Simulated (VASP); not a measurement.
Write the native input for VASP 6.6.1 that does the following.

```
Task                   : single point
Functional             : r2SCAN
Potentials or basis    : VASP PAW PBE potentials, release 64 (Si, O)
Cutoff                 : 520 eV
k mesh                 : 6 × 6 × 4
Occupations            : gaussian, width 0.1 eV
Spin                   : no spin polarisation
Dipole correction      : no
Further INCAR settings : ALGO = Normal; EDIFF = 1e-06; NBANDS = 15
```

The system is SiO2.

```
Si O
1.0
     2.91822    0.00000    0.00000
    -1.45911    2.52725    0.00000
     0.00000    0.00000    4.98519
Si O
1 2
Direct
  0.00000 0.00000 0.00000
  0.33333 0.66667 0.23297
  0.66667 0.33333 0.76703
```

These files were run (other wordings do the same):

POSCAR

```
SiO2
1.0
    2.9182169716      0.0000000000      0.0000000000
   -1.4591084858      2.5272500311      0.0000000000
    0.0000000000      0.0000000000      4.9851865256
Si O
1 2
Direct
    0.0000000000      0.0000000000      0.0000000000
    0.3333333333      0.6666666667      0.2329656583
    0.6666666667      0.3333333333      0.7670343417
```

INCAR.step1

```
SYSTEM = SiO2
PREC = Accurate
ENCUT = 520
ISMEAR = 0
SIGMA = 0.1
LREAL = .FALSE.
LASPH = .TRUE.
NELM = 80
NBANDS = 15
GGA = PE
ALGO = Normal
EDIFF = 1E-4
LWAVE = .TRUE.
LCHARG = .FALSE.
```

INCAR.step2

```
SYSTEM = SiO2
PREC = Accurate
ENCUT = 520
EDIFF = 1E-6
ISMEAR = 0
SIGMA = 0.1
LREAL = .FALSE.
LASPH = .TRUE.
NELM = 80
ALGO = Normal
ISIF = 2
LWAVE = .FALSE.
LCHARG = .TRUE.
METAGGA = R2SCAN
LMIXTAU = .TRUE.
LELF = .TRUE.
LVHAR = .TRUE.
NBANDS = 15
ISTART = 1
```

KPOINTS

```
regular mesh
0
G
  6 6 4
  0 0 0
```

Potentials or basis: VASP PAW PBE potentials, release 64 (Si, O).

The run is started by

```bash
$ cat potpaw_PBE.64/Si/POTCAR potpaw_PBE.64/O/POTCAR > POTCAR
$ cp INCAR.step1 INCAR
$ mpirun -np 1 vasp_std > vasp.out
$ cp INCAR.step2 INCAR
$ mpirun -np 1 vasp_std > vasp.out
```

It gave:

```
Pressure               : -45.2 GPa
Largest force          : 5.371 eV/Å
Band gap on the k mesh : 3.37 eV
```

Caveat: the stress differs along the axes, from -54 to -41 GPa; the PAW data sets were made with another functional, which shifts forces and pressure a little.

It took 38 s on 1 thread of Intel(R) Xeon(R) Platinum 8488C (Sapphire Rapids), with other jobs on the host, peak memory 0.16 GiB.
